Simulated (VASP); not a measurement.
# O (Pm-3m) in VASP: single point with LDA

Aim: the single point of O with LDA.

All numbers are computed with VASP 6.6.1; they aren't measurements. Logs are shortened: lines on timing, memory, paths and dates and some standing lists are left out, and cuts for length are marked.

### Step 1. The cell of the first run

It takes space group Pm-3m (No. 221, cubic). Conventional cell: a = 4.114 Å, b = 4.114 Å, c = 4.114 Å, α = 90.00°, β = 90.00°, γ = 90.00°. Within 3.8 Å of O (site symmetry 4/mmm) lie 8 O at 2.91 Å.

### Step 2. Single point, LDA

File INCAR:

```
SYSTEM = O
ALGO = Normal ; EDIFF = 1E-6
ENCUT = 600 ; GGA = CA
GGA_COMPAT = .FALSE. ; ISIF = 2
ISMEAR = -1 ; LASPH = .TRUE.
LCHARG = .FALSE. ; LREAL = .FALSE.
LWAVE = .FALSE. ; NBANDS = 16
NELM = 120 ; PREC = Accurate
SIGMA = 0.1
```

File KPOINTS:

```
k-points
0
G
  4 4 4
  0 0 0
```

File POSCAR:

```
O
1.0
    4.1138000000      0.0000000000      0.0000000000
    0.0000000000      4.1138000000      0.0000000000
    0.0000000000      0.0000000000      4.1138000000
O
3
Direct
    0.5000000000      0.0000000000      0.0000000000
    0.0000000000      0.5000000000      0.0000000000
    0.0000000000      0.0000000000      0.5000000000
```

Potentials or basis: VASP PAW LDA potentials, release 64 (O).

Run with:

```bash
$ cat potpaw_LDA.64/O/POTCAR > POTCAR
$ mpirun -np 1 vasp_std > vasp.out
```

OUTCAR:

```text
SYSTEM = O
   EDIFF = 1E-6
   ENCUT = 600
   GGA = CA
   ISIF = 2
   ISMEAR = -1
   LASPH = .TRUE.
   LREAL = .FALSE.
   NELM = 120
   PREC = Accurate

 ion  position               nearest neighbor table
   1  0.500  0.000  0.000-
   2  0.000  0.500  0.000-
   3  0.000  0.000  0.500-

  LATTYP: Found a simple cubic cell.
 ALAT       =     4.1138000000

  Lattice vectors:

 A1 = (   4.1138000000,   0.0000000000,   0.0000000000)
 A2 = (   0.0000000000,   4.1138000000,   0.0000000000)
 A3 = (   0.0000000000,   0.0000000000,   4.1138000000)

Analysis of symmetry for initial positions (statically):
=====================================================================
 Subroutine PRICEL returns:
 Original cell was already a primitive cell.

 Routine SETGRP: Setting up the symmetry group for a
 simple cubic supercell.

 Subroutine GETGRP returns: Found 48 space group operations
 (whereof 48 operations were pure point group operations)
 out of a pool of 48 trial point group operations.

The static configuration has the point symmetry O_h .

Analysis of symmetry for dynamics (positions and initial velocities):
=====================================================================
 Subroutine PRICEL returns:
 Original cell was already a primitive cell.

 Routine SETGRP: Setting up the symmetry group for a
 simple cubic supercell.

 Subroutine GETGRP returns: Found 48 space group operations
 (whereof 48 operations were pure point group operations)
 out of a pool of 48 trial point group operations.

The dynamic configuration has the point symmetry O_h .

 Subroutine INISYM returns: Found 48 space group operations
 (whereof 48 operations are pure point group operations),
 and found     1 'primitive' translations

----------------------------------------------------------------------------------------

                                     Primitive cell

  volume of cell :      69.6193

  direct lattice vectors                    reciprocal lattice vectors
     4.113800000  0.000000000  0.000000000     0.243084253  0.000000000  0.000000000
     0.000000000  4.113800000  0.000000000     0.000000000  0.243084253  0.000000000
     0.000000000  0.000000000  4.113800000     0.000000000  0.000000000  0.243084253

  length of vectors
     4.113800000  4.113800000  4.113800000     0.243084253  0.243084253  0.243084253

  position of ions in fractional coordinates (direct lattice)
     0.500000000  0.000000000  0.000000000
     0.000000000  0.500000000  0.000000000
     0.000000000  0.000000000  0.500000000

  ion indices of the primitive-cell ions
   primitive index   ion index
                 1           1
                 2           2
                 3           3

----------------------------------------------------------------------------------------

 KPOINTS: k-points

Automatic generation of k-mesh.
 Grid dimensions read from file:
 generate k-points for:    4    4    4

 Generating k-lattice:

  Cartesian coordinates                     Fractional coordinates (reciprocal lattice)
     0.060771063  0.000000000  0.000000000     0.250000000  0.000000000  0.000000000
     0.000000000  0.060771063  0.000000000     0.000000000  0.250000000  0.000000000
     0.000000000  0.000000000  0.060771063     0.000000000  0.000000000  0.250000000

  Length of vectors
     0.060771063  0.060771063  0.060771063

  Shift w.r.t. Gamma in fractional coordinates (k-lattice)
     0.000000000  0.000000000  0.000000000

 Subroutine IBZKPT returns following result:
 ===========================================

 Found     10 irreducible k-points:

 Following reciprocal coordinates:
            Coordinates               Weight
  0.000000  0.000000  0.000000      1.000000
  0.250000  0.000000  0.000000      6.000000
  0.500000  0.000000  0.000000      3.000000
  0.250000  0.250000  0.000000     12.000000
  0.500000  0.250000  0.000000     12.000000
  0.500000  0.500000  0.000000      3.000000
  0.250000  0.250000  0.250000      8.000000
  0.500000  0.250000  0.250000     12.000000
  0.500000  0.500000  0.250000      6.000000
  0.500000  0.500000  0.500000      1.000000
   k-points           NKPTS =     10   k-points in BZ     NKDIM =     10   number of bands    NBANDS=     16
   number of dos      NEDOS =    301   number of ions     NIONS =      3
   total plane-waves  NPLWV =  46656
   dimension x,y,z NGX =    36 NGY =   36 NGZ =   36
   dimension x,y,z NGXF=    72 NGYF=   72 NGZF=   72
   ions per type =               3
   NGX,Y,Z   is equivalent  to a cutoff of  14.55, 14.55, 14.55 a.u.
   NGXF,Y,Z  is equivalent  to a cutoff of  29.10, 29.10, 29.10 a.u.
 SYSTEM =  O
   PREC   = accura    normal or accurate (medium, high low for compatibility)
   ISTART =      0    job   : 0-new  1-cont  2-samecut
   ICHARG =      2    charge: 1-file 2-atom 10-const
   ISPIN  =      1    spin polarized calculation?
   LNONCOLLINEAR =      F non collinear calculations
   LSORBIT =      F    spin-orbit coupling
   LASPH  =      T    aspherical Exc in radial PAW
   ENCUT  =  600.0 eV  44.10 Ry    6.64 a.u.   8.22  8.22  8.22*2*pi/ulx,y,z
   NELM   =    120;   NELMIN=  2; NELMDL= -5     # of ELM steps
   EDIFF  = 0.1E-05   stopping-criterion for ELM
   LREAL  =      F    real-space projection
   EDIFFG = 0.1E-04   stopping-criterion for IOM
   NSW    =      0    number of steps for IOM
   IBRION =     -1    ionic relax: 0-MD 1-quasi-New 2-CG
   NFREE  =      0    steps in history (QN), initial steepest desc. (CG)
   ISIF   =      2    stress and relaxation
   ISYM   =      2    0-nonsym 1-usesym 2-fastsym
   POTIM  = 0.5000    time-step for ionic-motion
   TEBEG  =    0.0;   TEEND  =   0.0 temperature during run
   PSTRESS=    0.0 pullay stress
   NELECT =      18.0000    total number of electrons
   NUPDOWN=      -1.0000    fix difference up-down
   EMIN   =  10.00;   EMAX   =-10.00  energy-range for DOS
   EFERMI =   0.00;   METHOD = LEGACY
   ISMEAR =    -1;   SIGMA  =   0.10  broadening in eV -4-tet -1-fermi 0-gaus
   EFERMI_NEDOS =   21; number of points for ismear=-14 and -15
   IALGO  =     38    algorithm
   IMIX   =      4    mixing-type and parameters
     AMIX     =   0.40;   BMIX     =  1.00
     AMIX_MAG =   1.60;   BMIX_MAG =  1.00
  volume/ion in A,a.u.               =      23.21       156.60
  Fermi-wavevector in a.u.,A,eV,Ry     =   1.042932  1.970855 14.799143  1.087706
  Thomas-Fermi vector in A             =   2.177619
   LORBIT       =      0    0 simple, 1 ext, 2 COOP (PROOUT), +10 PAW based schemes
   GGA     = CA    functional components
   LHFCALC =     F    Hartree Fock is set to
   AEXX    =    0.0000 exact exchange contribution
   IVDW    =     0    specifies the selected vdW correction
   LEPSILON=     F    determine dielectric tensor
   LRPA    =     F    only Hartree local field effects (RPA)
 non-spin polarized calculation
  energy-cutoff  :      600.00
  volume of cell :       69.62
 maximum number of plane-waves:      2360
 NGX is ok and might be reduce to    36
   NGX = 17   NGY = 17   NGZ = 17

 number of electron      17.9999989 magnetization

 Free energy of the ion-electron system (eV)
  ---------------------------------------------------
  ext. energy  EPLUGINS =         0.00000000
  ---------------------------------------------------
  free energy    TOTEN  =        -4.35276446 eV

  energy without entropy =       -4.03442557  energy(sigma->0) =       -4.19359501

 E-fermi :  -6.0882     XC(G=0):  -7.3904

 val. band max:       -6.0888592603   @ k =   0.5000   0.5000   0.2500
 cond. band min:      -6.0795982385   @ k =   0.2500   0.0000   0.0000
 fundamental gap:      0.0092610218
 Fermi energy:        -6.0881603043

 k-point     1 :       0.0000    0.0000    0.0000
  band No.  band energies     occupation
      1     -21.6471      2.00000
      2     -20.7986      2.00000
      3     -20.7986      2.00000
      4      -7.4144      2.00000
      5      -7.4144      2.00000
      6      -7.4144      2.00000
[... 8 lines left out ...]
     15       9.5287      0.00000
     16       9.5287      0.00000

 k-point     2 :       0.2500    0.0000    0.0000
  band No.  band energies     occupation
      1     -21.5419      2.00000
      2     -20.9099      2.00000
      3     -20.7938      2.00000
      4      -7.2731      1.99999
      5      -7.2731      1.99999
      6      -7.2580      1.99998
[... 8 lines left out ...]
     15       8.6522      0.00000
     16      10.1041      0.00000

 k-point     3 :       0.5000    0.0000    0.0000
  band No.  band energies     occupation
      1     -21.3689      2.00000
      2     -21.0891      2.00000
      3     -20.7891      2.00000
      4      -7.0712      1.99989
      5      -7.0712      1.99989
      6      -6.8470      1.99899
[... 8 lines left out ...]
     15       9.1302      0.00000
     16      10.8157      0.00000

 k-point     4 :       0.2500    0.2500    0.0000
  band No.  band energies     occupation
      1     -21.4462      2.00000
      2     -20.9390      2.00000
      3     -20.8554      2.00000
      4      -7.4522      2.00000
      5      -7.1282      1.99994
      6      -6.8948      1.99937
[... 8 lines left out ...]
     15       7.9506      0.00000
     16       9.4142      0.00000

 k-point     5 :       0.5000    0.2500    0.0000
  band No.  band energies     occupation
      1     -21.2825      2.00000
      2     -21.0811      2.00000
      3     -20.8719      2.00000
      4      -7.3234      1.99999
      5      -7.1790      1.99996
      6      -6.9082      1.99945
[... 8 lines left out ...]
     15       8.6130      0.00000
     16       9.0227      0.00000

 k-point     6 :       0.5000    0.5000    0.0000
  band No.  band energies     occupation
      1     -21.0779      2.00000
      2     -21.0731      2.00000
      3     -21.0731      2.00000
      4      -7.4773      2.00000
      5      -7.4139      2.00000
      6      -6.5660      1.98332
[... 8 lines left out ...]
     15       7.1504      0.00000
     16       8.2541      0.00000

 k-point     7 :       0.2500    0.2500    0.2500
  band No.  band energies     occupation
      1     -21.3634      2.00000
      2     -20.9327      2.00000
      3     -20.9327      2.00000
      4      -7.6703      2.00000
      5      -6.9605      1.99967
      6      -6.9605      1.99967
[... 8 lines left out ...]
     15       8.4318      0.00000
     16       8.4318      0.00000

 k-point     8 :       0.5000    0.2500    0.2500
  band No.  band energies     occupation
      1     -21.2175      2.00000
      2     -21.0733      2.00000
      3     -20.9264      2.00000
      4      -7.7213      2.00000
      5      -7.2052      1.99997
      6      -7.0474      1.99986
[... 8 lines left out ...]
     15       8.7050      0.00000
     16       9.1364      0.00000

 k-point     9 :       0.5000    0.5000    0.2500
  band No.  band energies     occupation
      1     -21.0679      2.00000
      2     -21.0655      2.00000
      3     -21.0655      2.00000
      4      -7.9338      2.00000
      5      -7.3874      2.00000
      6      -7.1014      1.99992
[... 8 lines left out ...]
     15       7.6800      0.00000
     16       8.6428      0.00000

 k-point    10 :       0.5000    0.5000    0.5000
  band No.  band energies     occupation
      1     -21.0578      2.00000
      2     -21.0578      2.00000
      3     -21.0578      2.00000
      4      -8.2242      2.00000
      5      -7.3607      1.99999
      6      -7.3607      1.99999
[... 8 lines left out ...]
     15       8.7332      0.00000
     16       8.7332      0.00000

------------------------ aborting loop because EDIFF is reached ----------------------------------------

  FORCE on cell =-STRESS in cart. coord.  units (eV):
  Direction    XX          YY          ZZ          XY          YZ          ZX
  --------------------------------------------------------------------------------------
  -------------------------------------------------------------------------------------
  Total       -5.9829630     -5.9829630     -5.9829630      0.0000000     -0.0000000      0.0000000
  in kB     -137.6884086   -137.6884086   -137.6884086      0.0000000     -0.0000000      0.0000000
  external PRESSURE =    -137.6884086 kB  Pullay stress =       0.0000000 kB

 VOLUME and BASIS-vectors are now :
 -----------------------------------------------------------------------------
  energy-cutoff  :      600.00
  volume of cell :       69.62
      direct lattice vectors                 reciprocal lattice vectors
     4.113800000  0.000000000  0.000000000     0.243084253  0.000000000  0.000000000
     0.000000000  4.113800000  0.000000000     0.000000000  0.243084253  0.000000000
     0.000000000  0.000000000  4.113800000     0.000000000  0.000000000  0.243084253

 POSITION                                       TOTAL-FORCE (eV/Angst)
 -----------------------------------------------------------------------------------
      2.05690      0.00000      0.00000         0.000000      0.000000      0.000000
      0.00000      2.05690      0.00000         0.000000      0.000000      0.000000
      0.00000      0.00000      2.05690         0.000000      0.000000      0.000000
 -----------------------------------------------------------------------------------
    total drift:                                0.000000      0.000000     -0.000000

  FREE ENERGIE OF THE ION-ELECTRON SYSTEM (eV)
  ---------------------------------------------------
  free  energy   TOTEN  =        -4.3527644591 eV

  energy  without entropy=       -4.0344255654  energy(sigma->0) =       -4.19359501
```

Run time: 12 s. Hardware: 1 thread of Intel Xeon 8259CL, shared host; peak memory 0.16 GiB.

What came out:

| Item | Value |
| --- | --- |
| Free energy | -4.3528 eV |
| Pressure | -13.8 GPa |
| Band gap on the k mesh | zero (band 9 reaches -5.78 eV, above the bottom of band 10 at -6.41 eV) |

Levels at points of the mesh, in eV from the Fermi level:
```
           k point  band 5  band 6  band 7  band 8  band 9  band 10  band 11  band 12  band 13  band 14
(0.00, 0.00, 0.00)   -1.33   -1.33   -0.08   -0.08   -0.08     0.37     0.37     0.37     8.56    13.62
(0.50, 0.00, 0.00)   -0.98   -0.76   -0.59   -0.34   -0.34    -0.21     0.24     0.24    10.61    11.63
(0.50, 0.50, 0.00)   -1.33   -0.48   -0.46   -0.46   -0.32    -0.32     0.30     0.44    11.75    13.24
(0.50, 0.50, 0.50)   -1.27   -1.27   -1.27    0.31    0.31     0.45     0.45     0.45    11.70    14.82
```

Caveat: the k points lie up to 0.38 Å⁻¹ apart.
